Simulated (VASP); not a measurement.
# Ir (Fm-3m) in VASP: single point with r2SCAN

Aim: the single point of Ir with r2SCAN.

Program: VASP 6.6.1. These are calculated values, not measurements. Logs are shortened: lines on timing, memory, paths and dates and some standing lists are left out, and cuts for length are marked.

## Step 1: The cell of the first run

The structure is cubic, space group Fm-3m (No. 225). Conventional cell: a = 3.802 Å, b = 3.802 Å, c = 3.802 Å, α = 90.00°, β = 90.00°, γ = 90.00°. Within 3.5 Å of Ir (site symmetry m-3m) lie 12 Ir at 2.69 Å.

## Step 2: Single point, r2SCAN (13.74 Å³/atom)

POSCAR reads:

```
Ir
1.0
    0.0000000000      1.9009214120      1.9009214120
    1.9009214120      0.0000000000      1.9009214120
    1.9009214120      1.9009214120      0.0000000000
Ir
1
Direct
    0.0000000000      0.0000000000      0.0000000000
```

INCAR.step1 reads:

```
ALGO     = Normal         # electronic algorithm
EDIFF    = 1E-5           # SCF threshold, eV
ENCUT    = 550            # plane-wave cutoff, eV
GGA      = PE             # functional
GGA_COMPAT= F            
ISMEAR   = -1             # smearing method
LASPH    = T              # aspherical terms in the spheres
LCHARG   = F              # write CHGCAR
LREAL    = F              # projectors in reciprocal space
LWAVE    = T              # write WAVECAR
NBANDS   = 10             # bands
NELM     = 120            # most SCF steps
PREC     = Accurate       # precision mode
SIGMA    = 0.03           # smearing width, eV
```

INCAR.step2 reads:

```
ALGO     = Normal         # electronic algorithm
EDIFF    = 1E-6           # SCF threshold, eV
ENCUT    = 550            # plane-wave cutoff, eV
GGA_COMPAT= F            
ISIF     = 2              # what is computed and relaxed
ISMEAR   = -1             # smearing method
ISTART   = 1            
LASPH    = T              # aspherical terms in the spheres
LCHARG   = F              # write CHGCAR
LMIXTAU  = T            
LREAL    = F              # projectors in reciprocal space
LWAVE    = F              # write WAVECAR
METAGGA  = R2SCAN         # meta-GGA
NBANDS   = 10             # bands
NELM     = 120            # most SCF steps
PREC     = Accurate       # precision mode
SIGMA    = 0.03           # smearing width, eV
```

KPOINTS reads:

```
k-points
0
Gamma
  18 18 18
```

Potentials or basis: VASP PAW PBE potentials, release 64 (Ir).

Run with:

```
$ cat potpaw_PBE.64/Ir/POTCAR > POTCAR
$ cp INCAR.step1 INCAR
$ mpirun -np 1 vasp_std > vasp.out
$ cp INCAR.step2 INCAR
$ mpirun -np 1 vasp_std > vasp.out
```

OUTCAR:

```text
EDIFF = 1E-6
   ENCUT = 550
   ISIF = 2
   ISMEAR = -1
   ISTART = 1
   LASPH = T
   LREAL = F
   METAGGA = R2SCAN
   NELM = 120
   PREC = Accurate

 ion  position               nearest neighbor table
   1  0.000  0.000  0.000-

  LATTYP: Found a face centered cubic cell.
 ALAT       =     3.8018428240

  Lattice vectors:

 A1 = (   0.0000000000,   1.9009214120,   1.9009214120)
 A2 = (   1.9009214120,   0.0000000000,   1.9009214120)
 A3 = (   1.9009214120,   1.9009214120,   0.0000000000)

Analysis of symmetry for initial positions (statically):
=====================================================================
 Subroutine PRICEL returns:
 Original cell was already a primitive cell.

 Routine SETGRP: Setting up the symmetry group for a
 face centered cubic supercell.

 Subroutine GETGRP returns: Found 48 space group operations
 (whereof 48 operations were pure point group operations)
 out of a pool of 48 trial point group operations.

The static configuration has the point symmetry O_h .

Analysis of symmetry for dynamics (positions and initial velocities):
=====================================================================
 Subroutine PRICEL returns:
 Original cell was already a primitive cell.

 Routine SETGRP: Setting up the symmetry group for a
 face centered cubic supercell.

 Subroutine GETGRP returns: Found 48 space group operations
 (whereof 48 operations were pure point group operations)
 out of a pool of 48 trial point group operations.

The dynamic configuration has the point symmetry O_h .

 Subroutine INISYM returns: Found 48 space group operations
 (whereof 48 operations are pure point group operations),
 and found     1 'primitive' translations

----------------------------------------------------------------------------------------

                                     Primitive cell

  volume of cell :      13.7380

  direct lattice vectors                    reciprocal lattice vectors
     0.000000000  1.900921412  1.900921412    -0.263030337  0.263030337  0.263030337
     1.900921412  0.000000000  1.900921412     0.263030337 -0.263030337  0.263030337
     1.900921412  1.900921412  0.000000000     0.263030337  0.263030337 -0.263030337

  length of vectors
     2.688308842  2.688308842  2.688308842     0.455581908  0.455581908  0.455581908
[... 80 lines left out ...]
   LREAL  =      F    real-space projection
   EDIFFG = 0.1E-04   stopping-criterion for IOM
   NSW    =      0    number of steps for IOM
   IBRION =     -1    ionic relax: 0-MD 1-quasi-New 2-CG
   NFREE  =      0    steps in history (QN), initial steepest desc. (CG)
   ISIF   =      2    stress and relaxation
   ISYM   =      2    0-nonsym 1-usesym 2-fastsym
   POTIM  = 0.5000    time-step for ionic-motion
   TEBEG  =    0.0;   TEEND  =   0.0 temperature during run
   PSTRESS=    0.0 pullay stress
   NELECT =       9.0000    total number of electrons
   NUPDOWN=      -1.0000    fix difference up-down
   EMIN   =  10.00;   EMAX   =-10.00  energy-range for DOS
   EFERMI =   0.00;   METHOD = LEGACY
   ISMEAR =    -1;   SIGMA  =   0.03  broadening in eV -4-tet -1-fermi 0-gaus
   EFERMI_NEDOS =   21; number of points for ismear=-14 and -15
   IALGO  =     38    algorithm
   IMIX   =      4    mixing-type and parameters
     AMIX     =   0.40;   BMIX     =  1.00
     AMIX_MAG =   1.60;   BMIX_MAG =  1.00
  volume/ion in A,a.u.               =      13.74        92.71
  Fermi-wavevector in a.u.,A,eV,Ry     =   1.421832  2.686872 27.505609  2.021605
  Thomas-Fermi vector in A             =   2.542600
   LORBIT       =      0    0 simple, 1 ext, 2 COOP (PROOUT), +10 PAW based schemes
   METAGGA = R2SCAN    functional components
   LHFCALC =     F    Hartree Fock is set to
   AEXX    =    0.0000 exact exchange contribution
   IVDW    =     0    specifies the selected vdW correction
   LEPSILON=     F    determine dielectric tensor
   LRPA    =     F    only Hartree local field effects (RPA)
 non-spin polarized calculation
  energy-cutoff  :      550.00
  volume of cell :       13.74
 maximum number of plane-waves:       419
 NGX is ok and might be reduce to    24

 number of electron       9.0000000 magnetization

 Free energy of the ion-electron system (eV)
  ---------------------------------------------------
  ext. energy  EPLUGINS =         0.00000000
  ---------------------------------------------------
  free energy    TOTEN  =       -52.34160720 eV

  energy without entropy =      -52.33891302  energy(sigma->0) =      -52.34026011

 E-fermi :  10.7495     XC(G=0): -15.5319

 val. band max:       10.7466447626   @ k =   0.5000   0.2222   0.1111
 cond. band min:      10.7586144824   @ k =  -0.3333   0.3333   0.0000
 fundamental gap:      0.0119697198
 Fermi energy:        10.7494706652

 k-point     1 :       0.0000    0.0000    0.0000
  band No.  band energies     occupation
      1      -1.1622      2.00000
      2       6.5114      2.00000
      3       6.5114      2.00000
      4       6.5114      2.00000
      5       9.3575      2.00000
      6       9.3575      2.00000
      7      25.7300      0.00000
      8      31.7792      0.00000
      9      31.7792      0.00000
     10      31.7792      0.00000
[... 287 lines left out ...]
 k-point    24 :      -0.2222    0.0556    0.0000
  band No.  band energies     occupation
      1       1.1993      2.00000
      2       5.7881      2.00000
      3       6.9836      2.00000
      4       7.0835      2.00000
      5       9.0632      2.00000
      6      10.0029      2.00000
      7      25.8344      0.00000
      8      28.6290      0.00000
      9      34.1602      0.00000
     10      35.5418      0.00000

 [... further k-points ...]

------------------------ aborting loop because EDIFF is reached ----------------------------------------

  FORCE on cell =-STRESS in cart. coord.  units (eV):
  Direction    XX          YY          ZZ          XY          YZ          ZX
  --------------------------------------------------------------------------------------
  -------------------------------------------------------------------------------------
  Total        1.4270757      1.4270757      1.4270757      0.0000000     -0.0000000      0.0000000
  in kB      166.4313440    166.4313440    166.4313440      0.0000000     -0.0000000      0.0000000
  external PRESSURE =     166.4313440 kB  Pullay stress =       0.0000000 kB

 VOLUME and BASIS-vectors are now :
 -----------------------------------------------------------------------------
  energy-cutoff  :      550.00
  volume of cell :       13.74
      direct lattice vectors                 reciprocal lattice vectors
     0.000000000  1.900921412  1.900921412    -0.263030337  0.263030337  0.263030337
     1.900921412  0.000000000  1.900921412     0.263030337 -0.263030337  0.263030337
     1.900921412  1.900921412  0.000000000     0.263030337  0.263030337 -0.263030337

 POSITION                                       TOTAL-FORCE (eV/Angst)
 -----------------------------------------------------------------------------------
      0.00000      0.00000      0.00000         0.000000     -0.000000      0.000000
 -----------------------------------------------------------------------------------
    total drift:                               -0.000000      0.000000     -0.000000

  FREE ENERGIE OF THE ION-ELECTRON SYSTEM (eV)
  ---------------------------------------------------
  free  energy   TOTEN  =       -52.3416072014 eV

  energy  without entropy=      -52.3389130196  energy(sigma->0) =      -52.34026011
```

Wall time 68 s (1 thread of Intel Xeon 8481C, shared host); peak memory 0.17 GiB.

Results:

| Property | Result |
| --- | --- |
| Free energy | -52.3416 eV |
| Pressure | 16.6 GPa |
| Band gap on the k mesh | zero (an odd number of electrons rules out a gap without spin polarisation) |

Caveat: the cell stands under pressure; the PAW data sets were made with another functional, which shifts forces and pressure a little; spin-orbit coupling is left out, which moves the levels of the heavy elements.
